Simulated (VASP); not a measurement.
# Na (Im-3m) in VASP: notebook

The runs below take Na through single point, with PBE.

Program: VASP 6.6.1. These are calculated values, not measurements. Logs are shortened: lines on timing, memory, paths and dates and some standing lists are left out, and cuts for length are marked.

### 1 The cell of the first run

The structure is cubic, space group Im-3m (No. 229). The conventional cell has a = 3.692 Å, b = 3.692 Å, c = 3.692 Å, α = 90.00°, β = 90.00°, γ = 90.00°. Na (site symmetry m-3m) has 14 Na at 3.20 to 3.69 Å within 4.2 Å.

### 2 Single point, PBE (25.15 Å³/atom)

The input, INCAR:

```
SYSTEM = Na
PREC     = Accurate       ! precision mode
ENCUT    = 500            ! plane-wave cutoff, eV
EDIFF    = 1E-6           ! SCF threshold, eV
ISMEAR   = 0              ! smearing method
SIGMA    = 0.05           ! smearing width, eV
LREAL    = .False.        ! projectors in reciprocal space
LASPH    = .True.         ! aspherical terms in the spheres
NELM     = 120            ! most SCF steps
ALGO     = Normal         ! electronic algorithm
ISIF     = 2              ! what is computed and relaxed
LWAVE    = .False.        ! write WAVECAR
LCHARG   = .False.        ! write CHGCAR
GGA      = PE             ! functional
NBANDS   = 10             ! bands
GGA_COMPAT= .False.
```

The input, KPOINTS:

```
Automatic mesh
0
Gamma
  18 18 18
  0 0 0
```

The input, POSCAR:

```
Na
1.0
   -1.8458101730      1.8458101730      1.8458101730
    1.8458101730     -1.8458101730      1.8458101730
    1.8458101730      1.8458101730     -1.8458101730
Na
1
Direct
    0.0000000000      0.0000000000      0.0000000000
```

Potentials or basis: VASP PAW PBE potentials, release 64 (Na_pv).

Run with:

```console
$ cat potpaw_PBE.64/Na_pv/POTCAR > POTCAR
$ mpirun -np 1 vasp_std > vasp.out
```

OUTCAR:

```text
SYSTEM = Na
   PREC = Accurate
   ENCUT = 500
   EDIFF = 1E-6
   ISMEAR = 0
   LREAL = .False.
   LASPH = .True.
   NELM = 120
   ISIF = 2
   GGA = PE

 ion  position               nearest neighbor table
   1  0.000  0.000  0.000-

  LATTYP: Found a body centered cubic cell.
 ALAT       =     3.6916203460

  Lattice vectors:

 A1 = (  -1.8458101730,   1.8458101730,   1.8458101730)
 A2 = (   1.8458101730,  -1.8458101730,   1.8458101730)
 A3 = (   1.8458101730,   1.8458101730,  -1.8458101730)

Analysis of symmetry for initial positions (statically):
=====================================================================
 Subroutine PRICEL returns:
 Original cell was already a primitive cell.

 Routine SETGRP: Setting up the symmetry group for a
 body centered cubic supercell.

 Subroutine GETGRP returns: Found 48 space group operations
 (whereof 48 operations were pure point group operations)
 out of a pool of 48 trial point group operations.

The static configuration has the point symmetry O_h .

Analysis of symmetry for dynamics (positions and initial velocities):
=====================================================================
 Subroutine PRICEL returns:
 Original cell was already a primitive cell.

 Routine SETGRP: Setting up the symmetry group for a
 body centered cubic supercell.

 Subroutine GETGRP returns: Found 48 space group operations
 (whereof 48 operations were pure point group operations)
 out of a pool of 48 trial point group operations.

The dynamic configuration has the point symmetry O_h .

 Subroutine INISYM returns: Found 48 space group operations
 (whereof 48 operations are pure point group operations),
 and found     1 'primitive' translations

----------------------------------------------------------------------------------------

                                     Primitive cell

  volume of cell :      25.1548

  direct lattice vectors                    reciprocal lattice vectors
    -1.845810173  1.845810173  1.845810173     0.000000000  0.270883760  0.270883760
     1.845810173 -1.845810173  1.845810173     0.270883760  0.000000000  0.270883760
     1.845810173  1.845810173 -1.845810173     0.270883760  0.270883760  0.000000000

  length of vectors
     3.197037001  3.197037001  3.197037001     0.383087487  0.383087487  0.383087487

  position of ions in fractional coordinates (direct lattice)
     0.000000000  0.000000000  0.000000000

  ion indices of the primitive-cell ions
   primitive index   ion index
                 1           1

----------------------------------------------------------------------------------------

 KPOINTS: Automatic mesh

Automatic generation of k-mesh.
 Grid dimensions read from file:
 generate k-points for:   18   18   18

 Generating k-lattice:

  Cartesian coordinates                     Fractional coordinates (reciprocal lattice)
     0.000000000  0.015049098  0.015049098     0.055555556  0.000000000  0.000000000
     0.015049098  0.000000000  0.015049098     0.000000000  0.055555556  0.000000000
     0.015049098  0.015049098  0.000000000     0.000000000  0.000000000  0.055555556

  Length of vectors
     0.021282638  0.021282638  0.021282638

  Shift w.r.t. Gamma in fractional coordinates (k-lattice)
     0.000000000  0.000000000  0.000000000

 Subroutine IBZKPT returns following result:
 ===========================================

 Found    195 irreducible k-points:

 Following reciprocal coordinates:
            Coordinates               Weight
  0.000000  0.000000  0.000000      1.000000
  0.055556  0.000000  0.000000     12.000000
  0.111111  0.000000  0.000000     12.000000
  0.166667  0.000000  0.000000     12.000000
  0.222222  0.000000  0.000000     12.000000
  0.277778  0.000000  0.000000     12.000000
[... 16 lines left out ...]
  0.333333  0.111111  0.000000     48.000000
  0.388889  0.111111  0.000000     48.000000
 [... further k-points ...]
   k-points           NKPTS =    195   k-points in BZ     NKDIM =    195   number of bands    NBANDS=     10
   number of dos      NEDOS =    301   number of ions     NIONS =      1
   total plane-waves  NPLWV =  13824
   dimension x,y,z NGX =    24 NGY =   24 NGZ =   24
   dimension x,y,z NGXF=    48 NGYF=   48 NGZF=   48
   ions per type =               1
   NGX,Y,Z   is equivalent  to a cutoff of  12.48, 12.48, 12.48 a.u.
   NGXF,Y,Z  is equivalent  to a cutoff of  24.96, 24.96, 24.96 a.u.
 SYSTEM =  Na
   PREC   = accura    normal or accurate (medium, high low for compatibility)
   ISTART =      0    job   : 0-new  1-cont  2-samecut
   ICHARG =      2    charge: 1-file 2-atom 10-const
   ISPIN  =      1    spin polarized calculation?
   LNONCOLLINEAR =      F non collinear calculations
   LSORBIT =      F    spin-orbit coupling
   LASPH  =      T    aspherical Exc in radial PAW
   ENCUT  =  500.0 eV  36.75 Ry    6.06 a.u.   5.83  5.83  5.83*2*pi/ulx,y,z
   NELM   =    120;   NELMIN=  2; NELMDL= -5     # of ELM steps
   EDIFF  = 0.1E-05   stopping-criterion for ELM
   LREAL  =      F    real-space projection
   EDIFFG = 0.1E-04   stopping-criterion for IOM
   NSW    =      0    number of steps for IOM
   IBRION =     -1    ionic relax: 0-MD 1-quasi-New 2-CG
   NFREE  =      0    steps in history (QN), initial steepest desc. (CG)
   ISIF   =      2    stress and relaxation
   ISYM   =      2    0-nonsym 1-usesym 2-fastsym
   POTIM  = 0.5000    time-step for ionic-motion
   TEBEG  =    0.0;   TEEND  =   0.0 temperature during run
   PSTRESS=    0.0 pullay stress
   NELECT =       7.0000    total number of electrons
   NUPDOWN=      -1.0000    fix difference up-down
   EMIN   =  10.00;   EMAX   =-10.00  energy-range for DOS
   EFERMI =   0.00;   METHOD = LEGACY
   ISMEAR =     0;   SIGMA  =   0.05  broadening in eV -4-tet -1-fermi 0-gaus
   EFERMI_NEDOS =   21; number of points for ismear=-14 and -15
   IALGO  =     38    algorithm
   IMIX   =      4    mixing-type and parameters
     AMIX     =   0.40;   BMIX     =  1.00
     AMIX_MAG =   1.60;   BMIX_MAG =  1.00
  volume/ion in A,a.u.               =      25.15       169.75
  Fermi-wavevector in a.u.,A,eV,Ry     =   1.068810  2.019758 15.542679  1.142355
  Thomas-Fermi vector in A             =   2.204470
   LORBIT       =      0    0 simple, 1 ext, 2 COOP (PROOUT), +10 PAW based schemes
   GGA     = PE    functional components
   LHFCALC =     F    Hartree Fock is set to
   AEXX    =    0.0000 exact exchange contribution
   IVDW    =     0    specifies the selected vdW correction
   LEPSILON=     F    determine dielectric tensor
   LRPA    =     F    only Hartree local field effects (RPA)
 non-spin polarized calculation
 Gauss-broadening in eV      SIGMA  =   0.05
  energy-cutoff  :      500.00
  volume of cell :       25.15
 maximum number of plane-waves:       682
   NGX = 11   NGY = 11   NGZ = 11

 number of electron       7.0000003 magnetization

 Free energy of the ion-electron system (eV)
  ---------------------------------------------------
  ext. energy  EPLUGINS =         0.00000000
  ---------------------------------------------------
  free energy    TOTEN  =        -1.14535852 eV

  energy without entropy =       -1.14497023  energy(sigma->0) =       -1.14516437

 E-fermi :   1.7465     XC(G=0):  -7.6119

 val. band max:        1.6627660262   @ k =  -0.3333   0.3333   0.2778
 cond. band min:       1.7858563642   @ k =   0.3333   0.1667   0.0000
 fundamental gap:      0.1230903380
 Fermi energy:         1.7465338093

 k-point     1 :       0.0000    0.0000    0.0000
  band No.  band energies     occupation
      1     -23.0031      2.00000
      2     -23.0031      2.00000
      3     -23.0031      2.00000
      4      -2.4748      2.00000
      5      16.1988      0.00000
      6      16.1988      0.00000
      7      16.1988      0.00000
      8      17.4640      0.00000
      9      17.4640      0.00000
     10      18.2251      0.00000

 k-point     2 :       0.0556    0.0000    0.0000
  band No.  band energies     occupation
      1     -23.0072      2.00000
      2     -23.0043      2.00000
      3     -23.0031      2.00000
      4      -2.4028      2.00000
      5      15.2813      0.00000
      6      15.6906      0.00000
      7      16.0585      0.00000
      8      16.8874      0.00000
      9      16.9011      0.00000
     10      18.8064      0.00000

 k-point     3 :       0.1111    0.0000    0.0000
  band No.  band energies     occupation
      1     -23.0189      2.00000
      2     -23.0079      2.00000
      3     -23.0032      2.00000
      4      -2.1877      2.00000
      5      13.5194      0.00000
      6      14.8332      0.00000
      7      15.7196      0.00000
      8      16.1168      0.00000
      9      16.7925      0.00000
     10      19.4048      0.00000

 k-point     4 :       0.1667    0.0000    0.0000
  band No.  band energies     occupation
      1     -23.0368      2.00000
      2     -23.0134      2.00000
      3     -23.0033      2.00000
      4      -1.8323      2.00000
      5      11.7416      0.00000
      6      14.0121      0.00000
      7      15.3143      0.00000
      8      15.4215      0.00000
      9      16.6802      0.00000
     10      19.7707      0.00000
[... 222 lines left out ...]
 k-point    22 :       0.2778    0.1111   -0.0000
  band No.  band energies     occupation
      1     -23.1025      2.00000
      2     -23.0363      2.00000
      3     -23.0089      2.00000
      4       0.2272      2.00000
      5       7.0754      0.00000
      6      10.4412      0.00000
      7      13.5604      0.00000
      8      15.0798      0.00000
      9      17.6426      0.00000
     10      19.4002      0.00000

 k-point    23 :       0.3333    0.1111    0.0000
  band No.  band energies     occupation
      1     -23.1169      2.00000
      2     -23.0430      2.00000
      3     -23.0092      2.00000
      4       1.0825      2.00000
      5       5.7019      0.00000
      6      10.1222      0.00000
      7      13.2892      0.00000
      8      14.8309      0.00000
      9      17.5536      0.00000
     10      19.8332      0.00000

 k-point    24 :       0.3889    0.1111    0.0000
  band No.  band energies     occupation
      1     -23.1263      2.00000
      2     -23.0474      2.00000
      3     -23.0093      2.00000
      4       2.0307      0.00000
      5       4.4425      0.00000
      6       9.9317      0.00000
      7      13.1226      0.00000
      8      14.6764      0.00000
      9      17.4604      0.00000
     10      20.3361      0.00000

 [... further k-points ...]

------------------------ aborting loop because EDIFF is reached ----------------------------------------

  FORCE on cell =-STRESS in cart. coord.  units (eV):
  Direction    XX          YY          ZZ          XY          YZ          ZX
  --------------------------------------------------------------------------------------
  -------------------------------------------------------------------------------------
  Total        0.9433503      0.9433503      0.9433503      0.0000000     -0.0000000      0.0000000
  in kB       60.0845011     60.0845011     60.0845011      0.0000000     -0.0000000      0.0000000
  external PRESSURE =      60.0845011 kB  Pullay stress =       0.0000000 kB

 VOLUME and BASIS-vectors are now :
 -----------------------------------------------------------------------------
  energy-cutoff  :      500.00
  volume of cell :       25.15
      direct lattice vectors                 reciprocal lattice vectors
    -1.845810173  1.845810173  1.845810173     0.000000000  0.270883760  0.270883760
     1.845810173 -1.845810173  1.845810173     0.270883760  0.000000000  0.270883760
     1.845810173  1.845810173 -1.845810173     0.270883760  0.270883760  0.000000000

 POSITION                                       TOTAL-FORCE (eV/Angst)
 -----------------------------------------------------------------------------------
      0.00000      0.00000      0.00000         0.000000      0.000000      0.000000
 -----------------------------------------------------------------------------------
    total drift:                                0.000000      0.000000      0.000000

  FREE ENERGIE OF THE ION-ELECTRON SYSTEM (eV)
  ---------------------------------------------------
  free  energy   TOTEN  =        -1.1453585157 eV

  energy  without entropy=       -1.1449702338  energy(sigma->0) =       -1.14516437
```

Run time: 9.4 s. Hardware: 1 thread of Intel Xeon (Emerald Rapids), shared host; peak memory 0.16 GiB.

Results:

| Item | Value |
| --- | --- |
| Free energy | -1.1454 eV |
| Pressure | 6.0 GPa |
| Band gap on the k mesh | zero (an odd number of electrons rules out a gap without spin polarisation) |

Caveat: the cell stands under pressure.

### 3 Single point, PBE (28.11 Å³/atom)

This run uses another cell than the first one, of 28.11 Å³/atom.

The input, INCAR:

```
SYSTEM = Na
PREC = Accurate ; ENCUT = 500
EDIFF = 1E-6 ; ISMEAR = 0
SIGMA = 0.05 ; LREAL = .FALSE.
LASPH = .TRUE. ; NELM = 120
ALGO = Normal ; ISIF = 2
LWAVE = .FALSE. ; LCHARG = .FALSE.
GGA = PE ; NBANDS = 10
GGA_COMPAT = .FALSE.
```

The input, KPOINTS:

```
regular mesh
0
G
  16 16 16
  0 0 0
```

The input, POSCAR:

```
Na
1.0
   -1.9155283991      1.9155283991      1.9155283991
    1.9155283991     -1.9155283991      1.9155283991
    1.9155283991      1.9155283991     -1.9155283991
Na
1
Direct
    0.0000000000      0.0000000000      0.0000000000
```

Potentials or basis: VASP PAW PBE potentials, release 64 (Na_pv).

Run with:

```console
$ cat potpaw_PBE.64/Na_pv/POTCAR > POTCAR
$ mpirun -np 1 vasp_std > vasp.out
```

OUTCAR:

```text
SYSTEM = Na
   PREC = Accurate
   ENCUT = 500
   EDIFF = 1E-6
   ISMEAR = 0
   LREAL = .FALSE.
   LASPH = .TRUE.
   NELM = 120
   ISIF = 2
   GGA = PE

 ion  position               nearest neighbor table
   1  0.000  0.000  0.000-

  LATTYP: Found a body centered cubic cell.
 ALAT       =     3.8310567982

  Lattice vectors:

 A1 = (  -1.9155283991,   1.9155283991,   1.9155283991)
 A2 = (   1.9155283991,  -1.9155283991,   1.9155283991)
 A3 = (   1.9155283991,   1.9155283991,  -1.9155283991)
[... 490 lines left out ...]
     10      18.6105      0.00000

 [... further k-points ...]

------------------------ aborting loop because EDIFF is reached ----------------------------------------

  FORCE on cell =-STRESS in cart. coord.  units (eV):
  Direction    XX          YY          ZZ          XY          YZ          ZX
  --------------------------------------------------------------------------------------
  -------------------------------------------------------------------------------------
  Total        0.6065829      0.6065829      0.6065829     -0.0000000     -0.0000000      0.0000000
  in kB       34.5680598     34.5680598     34.5680598     -0.0000000     -0.0000000      0.0000000
  external PRESSURE =      34.5680598 kB  Pullay stress =       0.0000000 kB

 VOLUME and BASIS-vectors are now :
 -----------------------------------------------------------------------------
  energy-cutoff  :      500.00
  volume of cell :       28.11
      direct lattice vectors                 reciprocal lattice vectors
    -1.915528399  1.915528399  1.915528399     0.000000000  0.261024582  0.261024582
     1.915528399 -1.915528399  1.915528399     0.261024582  0.000000000  0.261024582
     1.915528399  1.915528399 -1.915528399     0.261024582  0.261024582  0.000000000

 POSITION                                       TOTAL-FORCE (eV/Angst)
 -----------------------------------------------------------------------------------
      0.00000      0.00000      0.00000         0.000000     -0.000000      0.000000
 -----------------------------------------------------------------------------------
    total drift:                                0.000000      0.000000      0.000000

  FREE ENERGIE OF THE ION-ELECTRON SYSTEM (eV)
  ---------------------------------------------------
  free  energy   TOTEN  =        -1.2329058195 eV

  energy  without entropy=       -1.2321283619  energy(sigma->0) =       -1.23251709
```

Wall time 13 s (1 thread of Intel Xeon 8481C, shared host); peak memory 0.15 GiB.

Results:

```yaml
Free_energy: -1.2329 eV
Pressure: 3.5 GPa
Band_gap_on_the_k_mesh: zero (an odd number of electrons rules out a gap without spin polarisation)
```

Caveat: the cell stands under pressure.

(Part 1 of 2 ends here.)

The gap in the log of VASP goes by the Fermi energy; the results here count the filled bands.